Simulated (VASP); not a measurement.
Write the native input for VASP 6.6.1 that does the following.

```yaml
Task: single point
Functional: PBEsol
Potentials_or_basis: VASP PAW PBE potentials, release 64 (Ni_sv_GW, O)
Cutoff: 700 eV
k_mesh: 12 × 12 × 6
Occupations: gaussian, width 0.05 eV
Spin: no spin polarisation
Dipole_correction: no
Further_INCAR_settings: ALGO = Normal; EDIFF = 1e-06; NBANDS = 22
```

The structure of NiO2 lies in POSCAR:

```
NiO2
1.0
    2.7839850047      0.0000000000      0.0000000000
   -1.3919925024      2.4110017378      0.0000000000
    0.0000000000      0.0000000000      4.9726140668
Ni O
1 2
Direct
    0.0000000000      0.0000000000      0.5000000000
    0.6666666667      0.3333333333      0.6625222406
    0.3333333333      0.6666666667      0.3374777594
```

This cell differs from its parent crystal: atoms shifted along a free coordinate, c/a of the conventional cell at fixed volume 1.7861.

The input as run:

INCAR

```
SYSTEM = NiO2
PREC = Accurate
ENCUT = 700
EDIFF = 1E-6
ISMEAR = 0
SIGMA = 0.05
LREAL = .False.
LASPH = .True.
NELM = 120
ALGO = Normal
ISIF = 2
LWAVE = .False.
LCHARG = .False.
GGA = PS
NBANDS = 22
GGA_COMPAT = .False.
```

KPOINTS

```
Automatic mesh
0
Gamma
  12 12 6
  0 0 0
```

Potentials or basis: VASP PAW PBE potentials, release 64 (Ni_sv_GW, O).

Launch:

```sh
$ cat potpaw_PBE.64/Ni_sv_GW/POTCAR potpaw_PBE.64/O/POTCAR > POTCAR
$ mpirun -np 1 vasp_std > vasp.out
```

Results of the run:

```yaml
Pressure: 19.4 GPa
Largest_force: 2.715 eV/Å
Band_gap_on_the_k_mesh: 1.04 eV (least direct gap 1.55 eV)
```

Caveat: the cell stands under pressure; the PAW data sets were made with another functional, which shifts forces and pressure a little; the run has no spin polarisation.

Wall time 2.8 min on 1 thread of AMD EPYC 7R13 Processor (Zen 3), with other jobs on the host, peak memory 0.25 GiB.
